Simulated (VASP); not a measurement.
# Ag (I4/mmm) in VASP: notebook

The runs below take Ag through single point, with r2SCAN.

Program: VASP 6.6.1. These are calculated values, not measurements. Logs are shortened: lines on timing, memory, paths and dates and some standing lists are left out, and cuts for length are marked.

### 1 The cell of the first run

The structure is tetragonal, space group I4/mmm (No. 139). The conventional cell has a = 2.803 Å, b = 2.803 Å, c = 4.209 Å, α = 90.00°, β = 90.00°, γ = 90.00°. Ag (site symmetry 4/mmm) has 12 Ag at 2.80 to 2.89 Å within 3.7 Å.

### 2 Single point, r2SCAN (strain -0.030 along x and y, +0.030 along z)

Contents of POSCAR:

```
Ag
1.0
    0.0000000000      1.9818070000      2.1043930000
    1.9818070000      0.0000000000      2.1043930000
    1.9818070000      1.9818070000      0.0000000000
Ag
1
Direct
    0.0000000000      0.0000000000      0.0000000000
```

Contents of INCAR.step1:

```
SYSTEM = Ag
ALGO = Normal
EDIFF = 1E-4
ENCUT = 520
GGA = PE
ISMEAR = 0
LASPH = .TRUE.
LCHARG = .FALSE.
LREAL = .FALSE.
LWAVE = .TRUE.
NBANDS = 12
NELM = 80
PREC = Accurate
SIGMA = 0.15
```

Contents of INCAR.step2:

```
SYSTEM = Ag
ALGO = Normal
EDIFF = 1E-6
ENCUT = 520
ISIF = 2
ISMEAR = 0
ISTART = 1
LASPH = .TRUE.
LCHARG = .FALSE.
LMIXTAU = .TRUE.
LREAL = .FALSE.
LWAVE = .FALSE.
METAGGA = R2SCAN
NBANDS = 12
NELM = 80
PREC = Accurate
SIGMA = 0.15
```

Contents of KPOINTS:

```
k-points
0
G
  20 20 20
  0 0 0
```

Potentials or basis: VASP PAW PBE potentials, release 64 (Ag).

Launch:

```
$ cat potpaw_PBE.64/Ag/POTCAR > POTCAR
$ cp INCAR.step1 INCAR
$ mpirun -np 1 vasp_std > vasp.out
$ cp INCAR.step2 INCAR
$ mpirun -np 1 vasp_std > vasp.out
```

OUTCAR:

```text
SYSTEM = Ag
   EDIFF = 1E-6
   ENCUT = 520
   ISIF = 2
   ISMEAR = 0
   ISTART = 1
   LASPH = .TRUE.
   LREAL = .FALSE.
   METAGGA = R2SCAN
   NELM = 80
   PREC = Accurate

 ion  position               nearest neighbor table
   1  0.000  0.000  0.000-

  LATTYP: Found a body centered tetragonal cell.
 ALAT       =     2.8026983374
 C/A-ratio  =     1.5016906899

  Lattice vectors:

 A1 = (  -1.9818070000,   0.0000000000,   2.1043930000)
 A2 = (   1.9818070000,   0.0000000000,   2.1043930000)
 A3 = (   0.0000000000,   1.9818070000,  -2.1043930000)

Analysis of symmetry for initial positions (statically):
=====================================================================
 Subroutine PRICEL returns:
 Original cell was already a primitive cell.

 Routine SETGRP: Setting up the symmetry group for a
 body centered tetragonal supercell.

 Subroutine GETGRP returns: Found 16 space group operations
 (whereof 16 operations were pure point group operations)
 out of a pool of 16 trial point group operations.

The static configuration has the point symmetry D_4h.

Analysis of symmetry for dynamics (positions and initial velocities):
=====================================================================
 Subroutine PRICEL returns:
 Original cell was already a primitive cell.

 Routine SETGRP: Setting up the symmetry group for a
 body centered tetragonal supercell.

 Subroutine GETGRP returns: Found 16 space group operations
 (whereof 16 operations were pure point group operations)
 out of a pool of 16 trial point group operations.

The dynamic configuration has the point symmetry D_4h.

 Subroutine INISYM returns: Found 16 space group operations
 (whereof 16 operations are pure point group operations),
 and found     1 'primitive' translations

----------------------------------------------------------------------------------------

                                     Primitive cell

  volume of cell :      16.5303

  direct lattice vectors                    reciprocal lattice vectors
     0.000000000  1.981807000  2.104393000    -0.252295001  0.252295001  0.237598205
     1.981807000  0.000000000  2.104393000     0.252295001 -0.252295001  0.237598205
     1.981807000  1.981807000  0.000000000     0.252295001  0.252295001 -0.237598205

  length of vectors
     2.890679658  2.890679658  2.802698337     0.428670553  0.428670553  0.428670553

  position of ions in fractional coordinates (direct lattice)
     0.000000000  0.000000000  0.000000000

  ion indices of the primitive-cell ions
   primitive index   ion index
                 1           1

----------------------------------------------------------------------------------------

 KPOINTS: k-points

Automatic generation of k-mesh.
 Grid dimensions read from file:
 generate k-points for:   20   20   20

 Generating k-lattice:

  Cartesian coordinates                     Fractional coordinates (reciprocal lattice)
    -0.012614750  0.012614750  0.011879910     0.050000000 -0.000000000  0.000000000
     0.012614750 -0.012614750  0.011879910    -0.000000000  0.050000000  0.000000000
     0.012614750  0.012614750 -0.011879910     0.000000000  0.000000000  0.050000000

  Length of vectors
     0.021433528  0.021433528  0.021433528

  Shift w.r.t. Gamma in fractional coordinates (k-lattice)
     0.000000000  0.000000000  0.000000000

 Subroutine IBZKPT returns following result:
 ===========================================

 Found    641 irreducible k-points:

 Following reciprocal coordinates:
            Coordinates               Weight
  0.000000  0.000000  0.000000      1.000000
  0.050000  0.000000  0.000000      8.000000
  0.100000  0.000000  0.000000      8.000000
  0.150000  0.000000  0.000000      8.000000
  0.200000  0.000000  0.000000      8.000000
  0.250000  0.000000  0.000000      8.000000
[... 16 lines left out ...]
 -0.400000  0.050000  0.000000      8.000000
 -0.350000  0.050000  0.000000      8.000000
 [... further k-points ...]
   k-points           NKPTS =    641   k-points in BZ     NKDIM =    641   number of bands    NBANDS=     12
   number of dos      NEDOS =    301   number of ions     NIONS =      1
   total plane-waves  NPLWV =  13824
   dimension x,y,z NGX =    24 NGY =   24 NGZ =   24
   dimension x,y,z NGXF=    48 NGYF=   48 NGZF=   48
   ions per type =               1
   NGX,Y,Z   is equivalent  to a cutoff of  13.80, 13.80, 14.24 a.u.
   NGXF,Y,Z  is equivalent  to a cutoff of  27.61, 27.61, 28.47 a.u.
 SYSTEM =  Ag
   PREC   = accura    normal or accurate (medium, high low for compatibility)
   ISTART =      1    job   : 0-new  1-cont  2-samecut
   ICHARG =      0    charge: 1-file 2-atom 10-const
   ISPIN  =      1    spin polarized calculation?
   LNONCOLLINEAR =      F non collinear calculations
   LSORBIT =      F    spin-orbit coupling
   LASPH  =      T    aspherical Exc in radial PAW
   ENCUT  =  520.0 eV  38.22 Ry    6.18 a.u.   5.37  5.37  5.21*2*pi/ulx,y,z
   NELM   =     80;   NELMIN=  2; NELMDL=  0     # of ELM steps
   EDIFF  = 0.1E-05   stopping-criterion for ELM
   LREAL  =      F    real-space projection
   EDIFFG = 0.1E-04   stopping-criterion for IOM
   NSW    =      0    number of steps for IOM
   IBRION =     -1    ionic relax: 0-MD 1-quasi-New 2-CG
   NFREE  =      0    steps in history (QN), initial steepest desc. (CG)
   ISIF   =      2    stress and relaxation
   ISYM   =      2    0-nonsym 1-usesym 2-fastsym
   POTIM  = 0.5000    time-step for ionic-motion
   TEBEG  =    0.0;   TEEND  =   0.0 temperature during run
   PSTRESS=    0.0 pullay stress
   NELECT =      11.0000    total number of electrons
   NUPDOWN=      -1.0000    fix difference up-down
   EMIN   =  10.00;   EMAX   =-10.00  energy-range for DOS
   EFERMI =   0.00;   METHOD = LEGACY
   ISMEAR =     0;   SIGMA  =   0.15  broadening in eV -4-tet -1-fermi 0-gaus
   EFERMI_NEDOS =   21; number of points for ismear=-14 and -15
   IALGO  =     38    algorithm
   IMIX   =      4    mixing-type and parameters
     AMIX     =   0.40;   BMIX     =  1.00
     AMIX_MAG =   1.60;   BMIX_MAG =  1.00
  volume/ion in A,a.u.               =      16.53       111.55
  Fermi-wavevector in a.u.,A,eV,Ry     =   1.429264  2.700918 27.793932  2.042796
  Thomas-Fermi vector in A             =   2.549237
   LORBIT       =      0    0 simple, 1 ext, 2 COOP (PROOUT), +10 PAW based schemes
   METAGGA = R2SCAN    functional components
   LHFCALC =     F    Hartree Fock is set to
   AEXX    =    0.0000 exact exchange contribution
   IVDW    =     0    specifies the selected vdW correction
   LEPSILON=     F    determine dielectric tensor
   LRPA    =     F    only Hartree local field effects (RPA)
 non-spin polarized calculation
 Gauss-broadening in eV      SIGMA  =   0.15
  energy-cutoff  :      520.00
  volume of cell :       16.53
 maximum number of plane-waves:       460
 NGX is ok and might be reduce to    24

 number of electron      11.0000003 magnetization

 Free energy of the ion-electron system (eV)
  ---------------------------------------------------
  ext. energy  EPLUGINS =         0.00000000
  ---------------------------------------------------
  free energy    TOTEN  =       -21.34218837 eV

  energy without entropy =      -21.34010458  energy(sigma->0) =      -21.34114647

 E-fermi :   8.9009     XC(G=0): -13.1863

 val. band max:        8.8914279094   @ k =  -0.2000   0.3000   0.1500
 cond. band min:       8.9062537006   @ k =  -0.3500   0.1500   0.1000
 fundamental gap:      0.0148257912
 Fermi energy:         8.9009110445

 k-point     1 :       0.0000    0.0000    0.0000
  band No.  band energies     occupation
      1       0.6674      2.00000
      2       3.3372      2.00000
      3       3.7589      2.00000
      4       3.7589      2.00000
      5       4.4852      2.00000
      6       4.9207      2.00000
      7      25.6541      0.00000
      8      28.9326      0.00000
      9      29.8262      0.00000
     10      29.8262      0.00000
     11      34.5345      0.00000
     12      35.6047      0.00000

 k-point     2 :       0.0500    0.0000    0.0000
  band No.  band energies     occupation
      1       0.7508      2.00000
      2       3.3510      2.00000
      3       3.7488      2.00000
      4       3.7819      2.00000
      5       4.4811      2.00000
      6       4.9069      2.00000
      7      25.6769      0.00000
      8      28.6134      0.00000
      9      29.4490      0.00000
     10      29.8634      0.00000
     11      34.6571      0.00000
     12      35.5593      0.00000

 k-point     3 :       0.1000    0.0000    0.0000
  band No.  band energies     occupation
      1       0.9929      2.00000
      2       3.3817      2.00000
      3       3.7300      2.00000
      4       3.8450      2.00000
      5       4.4787      2.00000
      6       4.8716      2.00000
      7      25.5758      0.00000
      8      27.3920      0.00000
      9      29.3904      0.00000
     10      29.9592      0.00000
     11      33.7536      0.00000
     12      35.4131      0.00000

 k-point     4 :       0.1500    0.0000    0.0000
  band No.  band energies     occupation
      1       1.3616      2.00000
      2       3.4194      2.00000
      3       3.7219      2.00000
      4       3.9284      2.00000
      5       4.5088      2.00000
      6       4.8355      2.00000
      7      24.5479      0.00000
      8      26.6718      0.00000
      9      29.5010      0.00000
     10      30.0677      0.00000
     11      32.8440      0.00000
     12      34.6280      0.00000

 k-point     5 :       0.2000    0.0000    0.0000
  band No.  band energies     occupation
      1       1.7688      2.00000
      2       3.5285      2.00000
      3       3.7181      2.00000
      4       3.9951      2.00000
      5       4.6098      2.00000
      6       4.8356      2.00000
      7      22.7076      0.00000
      8      26.4872      0.00000
      9      29.5667      0.00000
     10      30.1153      0.00000
     11      32.3110      0.00000
     12      33.8165      0.00000
[... 228 lines left out ...]
      1       1.9809      2.00000
      2       3.3670      2.00000
      3       3.8082      2.00000
      4       5.4770      2.00000
      5       5.4973      2.00000
      6       8.5908      1.99654
      7      12.9044      0.00000
      8      24.3686      0.00000
      9      27.1426      0.00000
     10      28.2531      0.00000
     11      32.5770      0.00000
     12      33.8892      0.00000

 k-point    22 :      -0.4500    0.0500    0.0000
  band No.  band energies     occupation
      1       1.9869      2.00000
      2       3.3806      2.00000
      3       3.8047      2.00000
      4       5.4488      2.00000
      5       5.4878      2.00000
      6       8.4737      1.99994
      7      13.0675      0.00000
      8      24.3120      0.00000
      9      27.0642      0.00000
     10      28.5997      0.00000
     11      32.6542      0.00000
     12      33.7593      0.00000

 k-point    23 :      -0.4000    0.0500    0.0000
  band No.  band energies     occupation
      1       2.0300      2.00000
      2       3.4213      2.00000
      3       3.8327      2.00000
      4       5.3340      2.00000
      5       5.3723      2.00000
      6       7.5394      2.00000
      7      14.3377      0.00000
      8      24.4217      0.00000
      9      27.2209      0.00000
     10      29.1565      0.00000
     11      32.6782      0.00000
     12      33.6234      0.00000

 k-point    24 :      -0.3500    0.0500    0.0000
  band No.  band energies     occupation
      1       2.0993      2.00000
      2       3.4816      2.00000
      3       3.8878      2.00000
      4       5.1141      2.00000
      5       5.1700      2.00000
      6       6.4790      2.00000
      7      16.0567      0.00000
      8      24.6800      0.00000
      9      27.5762      0.00000
     10      29.8924      0.00000
     11      32.6425      0.00000
     12      33.4851      0.00000

 [... further k-points ...]

------------------------ aborting loop because EDIFF is reached ----------------------------------------

  FORCE on cell =-STRESS in cart. coord.  units (eV):
  Direction    XX          YY          ZZ          XY          YZ          ZX
  --------------------------------------------------------------------------------------
  -------------------------------------------------------------------------------------
  Total        0.6892716      0.6892716      0.3586172      0.0000000      0.0000000      0.0000000
  in kB       66.8069087     66.8069087     34.7585849      0.0000000      0.0000000      0.0000000
  external PRESSURE =      56.1241341 kB  Pullay stress =       0.0000000 kB

 VOLUME and BASIS-vectors are now :
 -----------------------------------------------------------------------------
  energy-cutoff  :      520.00
  volume of cell :       16.53
      direct lattice vectors                 reciprocal lattice vectors
     0.000000000  1.981807000  2.104393000    -0.252295001  0.252295001  0.237598205
     1.981807000  0.000000000  2.104393000     0.252295001 -0.252295001  0.237598205
     1.981807000  1.981807000  0.000000000     0.252295001  0.252295001 -0.237598205

 POSITION                                       TOTAL-FORCE (eV/Angst)
 -----------------------------------------------------------------------------------
      0.00000      0.00000      0.00000        -0.000000      0.000000      0.000000
 -----------------------------------------------------------------------------------
    total drift:                                0.000000      0.000000      0.000000

  FREE ENERGIE OF THE ION-ELECTRON SYSTEM (eV)
  ---------------------------------------------------
  free  energy   TOTEN  =       -21.3421883697 eV

  energy  without entropy=      -21.3401045762  energy(sigma->0) =      -21.34114647
```

It took 7.3 min on 1 thread of Intel Xeon Platinum 8259CL at 2.50GHz (Skylake/Cascade Lake), shared host; peak memory 0.24 GiB.

What came out:

* Free energy: -21.3422 eV
* Pressure: 5.6 GPa
* Band gap on the k mesh: zero (an odd number of electrons rules out a gap without spin polarisation)

Stress tensor (GPa, compression positive):
```
6.68 0.00 0.00
0.00 6.68 0.00
0.00 0.00 3.48
```

Levels at points of the mesh, in eV from the Fermi level:
```tsv
k point	band 3	band 4	band 5	band 6	band 7	band 8	band 9	band 10
(0.00, 0.00, 0.00)	-5.14	-5.14	-4.42	-3.98	16.75	20.03	20.93	20.93
(0.50, 0.00, 0.00)	-5.13	-3.41	-3.24	-0.45	3.88	15.67	18.53	19.69
(0.50, 0.50, 0.00)	-3.34	-3.12	-3.12	0.97	6.18	12.05	12.05	18.76
(0.50, 0.00, 0.50)	-3.39	-3.25	-2.92	2.05	7.73	10.89	10.99	17.71
```

Caveat: the cell differs from its parent crystal (strain -0.030 along x and y, +0.030 along z); the cell stands under pressure; the PAW data sets were made with another functional, which shifts forces and pressure a little.

[end of part 1 of 3]

The gap in the log of VASP goes by the Fermi energy; the results here count the filled bands.